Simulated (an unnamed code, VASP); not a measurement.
Two plane-wave programs on MoSe

```
Mo Se
1.0
     3.47067    0.00000    0.00000
    -1.73533    3.00569    0.00000
     0.00000    0.00000    4.37280
Mo Se
1 1
Direct
  0.66667 0.33333 0.02544
  0.33333 0.66667 0.11843
```

Alike in both runs: task single point; functional PBE0; k mesh 5 × 5 × 3; occupations fermi-dirac, width 0.05 eV; no spin polarisation.

|  | VASP | unnamed code |
| --- | --- | --- |
| version | VASP 6.6.1 | unnamed code |
| potentials or method | VASP PAW PBE potentials, release 64 (Mo_sv, Se) | unnamed-code PAW |
| plane-wave cutoff (eV) | 520 | 420 |
| valence electrons in the cell | 20 | 30 |

The unnamed code gave:

| Quantity | Value |
| --- | --- |
| gap on the k mesh at the Fermi level (eV) | none |
| rms of the force components (eV/Å) | 3.779 |

Which values does VASP return?

gap on the k mesh at the Fermi level (eV): none; rms of the force components (eV/Å): 3.770.

Atom by atom the forces differ by 0.009 eV/Å (rms over components). A gap of «none» marks a metal or a gap that the smearing closes. VASP's potentials hold 20 valence electrons a cell and the unnamed code's 30, so a difference there can come from the potentials and not from the codes.

The k mesh is coarse, so the values compare programs but aren't converged.

How long it took:

- unnamed code: 24 s of wall time on 1 NVIDIA H100 GPU, with 2 threads of an AMD EPYC 7R13 (Zen 3).

Each time is that of a single run on a shared host, so it is rough. A time includes anything else that the run computed. The unnamed code was a development build. These times show the scale of the cost.
